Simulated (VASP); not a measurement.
# TiO2 (P4_2/mnm) in VASP: a series of runs

The runs below take TiO2 through single point, with PBE+U.

All numbers are computed with VASP 6.6.1; they aren't measurements. Logs are shortened: lines on timing, memory, paths and dates and some standing lists are left out, and cuts for length are marked.

## Step 1: The cell of the first run

The structure is tetragonal, space group P4_2/mnm (No. 136). The conventional cell has a = 4.606 Å, b = 4.606 Å, c = 3.096 Å, α = 90.00°, β = 90.00°, γ = 90.00°. Within 2.6 Å of Ti (site symmetry mmm) lie 6 O at 1.99 to 2.00 Å. O (site symmetry m2m) has 3 Ti at 1.99 to 2.00 Å and 1 O at 2.53 Å within 2.6 Å.

## Step 2: Single point, PBE+U (uniaxial strain along c: +3.0 %)

INCAR

```
PREC = Accurate
ENCUT = 520
EDIFF = 1E-6
ISMEAR = 0
SIGMA = 0.02
LREAL = False
LASPH = True
NELM = 150
ALGO = Normal
ISIF = 2
LWAVE = False
LCHARG = False
LMAXMIX = 4
LDAU = True
LDAUTYPE = 2
LDAUL = 2 -1
LDAUU = 4 0
LDAUJ = 0 0
LDAUPRINT = 1
GGA = PE
NBANDS = 33
```

KPOINTS

```
regular mesh
0
Gamma
  6 6 10
```

POSCAR

```
TiO2
1.0
    4.6055473846      0.0000000000      0.0000000000
    0.0000000000      4.6055473846      0.0000000000
    0.0000000000      0.0000000000      3.0962960811
Ti O
2 4
Direct
    0.5000000000      0.5000000000      0.0000000000
    0.0000000000      0.0000000000      0.5000000000
    0.6941552738      0.6941552738      0.5000000000
    0.8058447262      0.1941552738      0.0000000000
    0.1941552738      0.8058447262      0.0000000000
    0.3058447262      0.3058447262      0.5000000000
```

Potentials or basis: VASP PAW PBE potentials, release 64 (Ti_sv, O).

Launch:

```sh
> cat potpaw_PBE.64/Ti_sv/POTCAR potpaw_PBE.64/O/POTCAR > POTCAR
> mpirun -np 1 vasp_std > vasp.out
```

OUTCAR:

```text
PREC = Accurate
   ENCUT = 520
   EDIFF = 1E-6
   ISMEAR = 0
   LREAL = False
   LASPH = True
   NELM = 150
   ISIF = 2
   GGA = PE

 ion  position               nearest neighbor table
   1  0.500  0.500  0.000-   4 1.99   5 1.99   3 2.00   6 2.00   3 2.00   6 2.00
   2  0.000  0.000  0.500-   3 1.99   6 1.99   5 2.00   4 2.00   4 2.00   5 2.00
   3  0.694  0.694  0.500-   2 1.99   1 2.00   1 2.00
   4  0.806  0.194  0.000-   1 1.99   2 2.00   2 2.00
   5  0.194  0.806  0.000-   1 1.99   2 2.00   2 2.00
   6  0.306  0.306  0.500-   2 1.99   1 2.00   1 2.00

  LATTYP: Found a simple tetragonal cell.
 ALAT       =     4.6055473846
 C/A-ratio  =     0.6722970849

  Lattice vectors:

 A1 = (   4.6055473846,   0.0000000000,   0.0000000000)
 A2 = (   0.0000000000,   4.6055473846,   0.0000000000)
 A3 = (   0.0000000000,   0.0000000000,   3.0962960811)

Analysis of symmetry for initial positions (statically):
=====================================================================
 Subroutine PRICEL returns:
 Original cell was already a primitive cell.

 Routine SETGRP: Setting up the symmetry group for a
 simple tetragonal supercell.

 Subroutine GETGRP returns: Found 16 space group operations
 (whereof  8 operations were pure point group operations)
 out of a pool of 16 trial point group operations.

The static configuration has the point symmetry D_2h.
 The point group associated with its full space group is D_4h.

Analysis of symmetry for dynamics (positions and initial velocities):
=====================================================================
 Subroutine PRICEL returns:
 Original cell was already a primitive cell.

 Routine SETGRP: Setting up the symmetry group for a
 simple tetragonal supercell.

 Subroutine GETGRP returns: Found 16 space group operations
 (whereof  8 operations were pure point group operations)
 out of a pool of 16 trial point group operations.

The dynamic configuration has the point symmetry D_2h.
[... 183 lines left out ...]

atom =   2  type =  1  l = 2

 onsite density matrix

spin component  1

  0.1897  0.0000 -0.0823  0.0000 -0.0000
  0.0000  0.1745  0.0000 -0.0809  0.0000
 -0.0823  0.0000  0.1248  0.0000 -0.0000
  0.0000 -0.0809  0.0000  0.1745  0.0000
 -0.0000  0.0000 -0.0000  0.0000  0.1005

spin component  2

  0.1897  0.0000 -0.0823  0.0000 -0.0000
  0.0000  0.1745  0.0000 -0.0809  0.0000
 -0.0823  0.0000  0.1248  0.0000 -0.0000
  0.0000 -0.0809  0.0000  0.1745  0.0000
 -0.0000  0.0000 -0.0000  0.0000  0.1005

 occupancies and eigenvectors

  o =  0.0688  v =  0.5625  0.0000  0.8268  0.0000  0.0000  0.0000  0.0000  0.0000  0.0000  0.0000      0.0000  0.0000  0.0000  0.0000  0.0000  0.0000  0.0000  0.0000  0.0000  0.0000
  o =  0.0688  v =  0.0000  0.0000  0.0000  0.0000  0.0000  0.5625  0.0000  0.8268  0.0000  0.0000      0.0000  0.0000  0.0000  0.0000  0.0000  0.0000  0.0000  0.0000  0.0000  0.0000
  o =  0.0935  v = -0.0000  0.7071 -0.0000  0.7071  0.0000  0.0000  0.0000  0.0000  0.0000  0.0000      0.0000  0.0000  0.0000  0.0000  0.0000  0.0000  0.0000  0.0000  0.0000  0.0000
  o =  0.0935  v =  0.0000  0.0000  0.0000  0.0000  0.0000 -0.0000  0.7071 -0.0000  0.7071  0.0000      0.0000  0.0000  0.0000  0.0000  0.0000  0.0000  0.0000  0.0000  0.0000  0.0000
  o =  0.1005  v =  0.0000  0.0000  0.0000  0.0000  0.0000 -0.0000 -0.0000 -0.0000 -0.0000  1.0000      0.0000  0.0000  0.0000  0.0000  0.0000  0.0000  0.0000  0.0000  0.0000  0.0000
  o =  0.1005  v = -0.0000 -0.0000 -0.0000 -0.0000  1.0000  0.0000  0.0000  0.0000  0.0000  0.0000      0.0000  0.0000  0.0000  0.0000  0.0000  0.0000  0.0000  0.0000  0.0000  0.0000
  o =  0.2457  v =  0.8268  0.0000 -0.5625 -0.0000  0.0000  0.0000  0.0000  0.0000  0.0000  0.0000      0.0000  0.0000  0.0000  0.0000  0.0000  0.0000  0.0000  0.0000  0.0000  0.0000
  o =  0.2457  v =  0.0000  0.0000  0.0000  0.0000  0.0000  0.8268  0.0000 -0.5625 -0.0000  0.0000      0.0000  0.0000  0.0000  0.0000  0.0000  0.0000  0.0000  0.0000  0.0000  0.0000
  o =  0.2554  v =  0.0000 -0.7071 -0.0000  0.7071  0.0000  0.0000  0.0000  0.0000  0.0000  0.0000      0.0000  0.0000  0.0000  0.0000  0.0000  0.0000  0.0000  0.0000  0.0000  0.0000
  o =  0.2554  v =  0.0000  0.0000  0.0000  0.0000  0.0000  0.0000 -0.7071 -0.0000  0.7071  0.0000      0.0000  0.0000  0.0000  0.0000  0.0000  0.0000  0.0000  0.0000  0.0000  0.0000

 number of electron      48.0000038 magnetization

 Free energy of the ion-electron system (eV)
  ---------------------------------------------------
  ext. energy  EPLUGINS =         0.00000000
  ---------------------------------------------------
  free energy    TOTEN  =       -48.41347503 eV

  energy without entropy =      -48.41347503  energy(sigma->0) =      -48.41347503

 E-fermi :   4.9315     XC(G=0): -11.1721

 val. band max:        4.7324091334   @ k =   0.0000   0.0000   0.0000
 cond. band min:       6.9791205454   @ k =   0.0000   0.0000   0.0000
 fundamental gap:      2.2467114121
 Fermi energy:         4.9314971164

 k-point     1 :       0.0000    0.0000    0.0000
  band No.  band energies     occupation
      1     -53.5326      2.00000
      2     -53.5195      2.00000
      3     -29.7451      2.00000
      4     -29.7451      2.00000
      5     -29.6146      2.00000
      6     -29.6146      2.00000
[... 853 lines left out ...]
     32       9.5397      0.00000
     33      10.6812      0.00000

 [... further k-points ...]
[... 5 lines left out ...]
  --------------------------------------------------------------------------------------
  -------------------------------------------------------------------------------------
  Total        1.0170687      1.0170687     -2.7624919      0.0000000      0.0000000      0.0000000
  in kB       24.8116621     24.8116621    -67.3917301      0.0000000      0.0000000      0.0000000
  external PRESSURE =      -5.9228020 kB  Pullay stress =       0.0000000 kB

 VOLUME and BASIS-vectors are now :
 -----------------------------------------------------------------------------
  energy-cutoff  :      520.00
  volume of cell :       65.68
      direct lattice vectors                 reciprocal lattice vectors
     4.605547385  0.000000000  0.000000000     0.217129456  0.000000000  0.000000000
     0.000000000  4.605547385  0.000000000     0.000000000  0.217129456  0.000000000
     0.000000000  0.000000000  3.096296081     0.000000000  0.000000000  0.322966530

 POSITION                                       TOTAL-FORCE (eV/Angst)
 -----------------------------------------------------------------------------------
      2.30277      2.30277      0.00000         0.000000     -0.000000      0.000000
      0.00000      0.00000      1.54815         0.000000     -0.000000      0.000000
      3.19697      3.19697      1.54815         0.044095      0.044095     -0.000000
      3.71136      0.89419      0.00000        -0.044095      0.044095     -0.000000
      0.89419      3.71136      0.00000         0.044095     -0.044095      0.000000
      1.40858      1.40858      1.54815        -0.044095     -0.044095      0.000000
 -----------------------------------------------------------------------------------
    total drift:                                0.000000      0.000000      0.000000

  FREE ENERGIE OF THE ION-ELECTRON SYSTEM (eV)
  ---------------------------------------------------
  free  energy   TOTEN  =       -48.4134750279 eV

  energy  without entropy=      -48.4134750279  energy(sigma->0) =      -48.41347503
```

stdout:

```text
POSCAR found type information on POSCAR TiO
 POSCAR found :  2 types and       6 ions
 scaLAPACK will be used
 LDA part: xc-table for (Slater+PW92), standard interpolation
 POSCAR, INCAR and KPOINTS ok, starting setup
 FFT: planning ... GRIDC
 FFT: planning ... GRID_SOFT
 FFT: planning ... GRID
 WAVECAR not read
 entering main loop
```

Wall time 2.7 min (1 thread of Intel Xeon 8259CL, shared host); peak memory 0.24 GiB.

What came out:

| Property | Result |
| --- | --- |
| Free energy | -48.4135 eV |
| Pressure | -0.6 GPa |
| Largest force | 0.062 eV/Å |
| Band gap on the k mesh | 2.25 eV, direct |

Forces in eV/Å, atoms in the order of the input:
```
Ti   0.000  0.000  0.000
Ti   0.000  0.000  0.000
O    0.044  0.044  0.000
O   -0.044  0.044  0.000
O    0.044 -0.044  0.000
O   -0.044 -0.044  0.000
```

Stress tensor (GPa, compression positive):
```
 2.48  0.00  0.00
 0.00  2.48  0.00
 0.00  0.00 -6.74
```

Eigenvalues of the final occupation matrices:
```tsv
site	spin	trace	eigenvalues
site 1 d	1	0.76	0.07 0.09 0.10 0.25 0.26
site 1 d	2	0.76	0.07 0.09 0.10 0.25 0.26
site 2 d	1	0.76	0.07 0.09 0.10 0.25 0.26
site 2 d	2	0.76	0.07 0.09 0.10 0.25 0.26
```

Caveat: the cell differs from its parent crystal (uniaxial strain along c: +3.0 %).

## Step 3: Single point, PBE+U (biaxial strain in the a-b plane: +4.5 %, then relaxed in part)

INCAR

```
PREC = Accurate
ENCUT = 520
EDIFF = 1E-6
ISMEAR = 0
SIGMA = 0.02
LREAL = F
LASPH = T
NELM = 150
ALGO = Normal
ISIF = 2
LWAVE = F
LCHARG = T
LMAXMIX = 4
LDAU = T
LDAUTYPE = 2
LDAUL = 2 -1
LDAUU = 4 0
LDAUJ = 0 0
LDAUPRINT = 1
GGA = PE
LELF = T
LVHAR = T
NBANDS = 33
```

KPOINTS

```
Automatic mesh
0
Gamma
  6 6 10
```

POSCAR

```
TiO2
1.0
    4.8491657601      0.0000000000      0.0000000000
    0.0000000000      4.8491657601      0.0000000000
    0.0000000000      0.0000000000      2.9367270299
Ti O
2 4
Direct
    0.5000000000      0.5000000000      0.0000000000
    0.0000000000      0.0000000000      0.5000000000
    0.6905248175      0.6905248175      0.5000000000
    0.8094751825      0.1905248175      0.0000000000
    0.1905248175      0.8094751825      0.0000000000
    0.3094751825      0.3094751825      0.5000000000
```

Potentials or basis: VASP PAW PBE potentials, release 64 (Ti_sv, O).

Launch:

```sh
> cat potpaw_PBE.64/Ti_sv/POTCAR potpaw_PBE.64/O/POTCAR > POTCAR
> mpirun -np 1 vasp_std > vasp.out
```

It took 3.3 min on 1 thread of AMD EPYC 7R13, shared host; peak memory 0.24 GiB.

Results (log left out):

* Free energy: -48.2680 eV
* Pressure: -4.6 GPa
* Largest force: 0.257 eV/Å
* Band gap on the k mesh: 2.39 eV, indirect (least direct gap 2.40 eV)

Forces in eV/Å, atoms in the order of the input:
```
Ti   0.000  0.000  0.000
Ti   0.000  0.000  0.000
O    0.182  0.182  0.000
O   -0.182  0.182  0.000
O    0.182 -0.182  0.000
O   -0.182 -0.182  0.000
```

Stress tensor (GPa, compression positive):
```
-9.17  0.00  0.00
 0.00 -9.17  0.00
 0.00  0.00  4.47
```

Levels at points of the mesh, in eV from the valence-band top:
| k point | band 21 | band 22 | band 23 | band 24 | band 25 | band 26 | band 27 | band 28 |
| --- | --- | --- | --- | --- | --- | --- | --- | --- |
| (0.00, 0.00, 0.00) | -0.47 | -0.33 | -0.33 | 0.00 | 2.40 | 2.60 | 3.12 | 3.12 |
| (0.50, 0.00, 0.00) | -1.09 | -1.09 | -0.59 | -0.59 | 2.97 | 2.97 | 3.43 | 3.43 |
| (0.50, 0.50, 0.00) | -0.94 | -0.94 | -0.87 | -0.87 | 2.39 | 2.39 | 3.13 | 3.13 |
| (0.00, 0.00, 0.50) | -1.59 | -1.59 | -1.31 | -1.31 | 3.23 | 3.23 | 3.88 | 3.88 |
| (0.50, 0.00, 0.50) | -1.73 | -1.73 | -0.76 | -0.76 | 2.50 | 2.50 | 3.88 | 3.88 |
| (0.50, 0.50, 0.50) | -0.82 | -0.82 | -0.68 | -0.68 | 3.00 | 3.00 | 3.58 | 3.58 |

Eigenvalues of the final occupation matrices:
```tsv
site	spin	trace	eigenvalues
site 1 d	1	0.77	0.09 0.09 0.10 0.21 0.28
site 1 d	2	0.77	0.09 0.09 0.10 0.21 0.28
site 2 d	1	0.77	0.09 0.09 0.10 0.21 0.28
site 2 d	2	0.77	0.09 0.09 0.10 0.21 0.28
```

Caveat: the cell differs from its parent crystal (biaxial strain in the a-b plane: +4.5 %, then relaxed in part). A k mesh can miss the band edges.

## Step 4: Single point, PBE+U

This run uses another cell than the first one, of 11.51 Å³/atom, 1.051 times its volume.

INCAR

```
SYSTEM = TiO2
PREC = Accurate
ENCUT = 520
EDIFF = 1E-6
ISMEAR = 0
SIGMA = 0.02
LREAL = .False.
LASPH = .True.
NELM = 150
ALGO = Normal
ISIF = 2
LWAVE = .False.
LCHARG = .False.
LMAXMIX = 4
LDAU = .True.
LDAUTYPE = 2
LDAUL = 2 -1
LDAUU = 4 0
LDAUJ = 0 0
LDAUPRINT = 1
GGA = PE
NBANDS = 33
```

KPOINTS

```
Automatic mesh
0
Gamma
  6 6 10
  0 0 0
```

POSCAR is that of step 3.

Launch:

```sh
> cat potpaw_PBE.64/Ti_sv/POTCAR potpaw_PBE.64/O/POTCAR > POTCAR
> mpirun -np 1 vasp_std > vasp.out
```

Wall time 2.9 min (1 thread of AMD EPYC 7R13, shared host); peak memory 0.24 GiB.

The run converged. Its results:

```yaml
Free_energy: -48.2680 eV
Pressure: -4.6 GPa
Largest_force: 0.257 eV/Å
Band_gap_on_the_k_mesh: 2.39 eV, indirect (least direct gap 2.40 eV)
```

Forces in eV/Å, atoms in the order of the input:
```
Ti   0.000  0.000  0.000
Ti   0.000  0.000  0.000
O    0.182  0.182  0.000
O   -0.182  0.182  0.000
O    0.182 -0.182  0.000
O   -0.182 -0.182  0.000
```

Stress tensor (GPa, compression positive):
```
-9.17  0.00  0.00
 0.00 -9.17  0.00
 0.00  0.00  4.47
```

Levels at points of the mesh, in eV from the valence-band top:
```
           k point  band 20  band 21  band 22  band 23  band 24  band 25  band 26  band 27  band 28  band 29
(0.00, 0.00, 0.00)    -1.44    -0.47    -0.33    -0.33     0.00     2.40     2.60     3.12     3.12     3.21
(0.50, 0.00, 0.00)    -2.59    -1.09    -1.09    -0.59    -0.59     2.97     2.97     3.43     3.43     4.04
(0.50, 0.50, 0.00)    -1.74    -0.94    -0.94    -0.87    -0.87     2.39     2.39     3.13     3.13     4.22
(0.00, 0.00, 0.50)    -2.66    -1.59    -1.59    -1.31    -1.31     3.23     3.23     3.88     3.88     3.90
(0.50, 0.00, 0.50)    -2.17    -1.73    -1.73    -0.76    -0.76     2.50     2.50     3.88     3.88     4.09
(0.50, 0.50, 0.50)    -2.65    -0.82    -0.82    -0.68    -0.68     3.00     3.00     3.58     3.58     3.96
```

Eigenvalues of the final occupation matrices:
```csv
site,spin,trace,eigenvalues
site 1 d,1,0.77,0.09 0.09 0.10 0.21 0.28
site 1 d,2,0.77,0.09 0.09 0.10 0.21 0.28
site 2 d,1,0.77,0.09 0.09 0.10 0.21 0.28
site 2 d,2,0.77,0.09 0.09 0.10 0.21 0.28
```
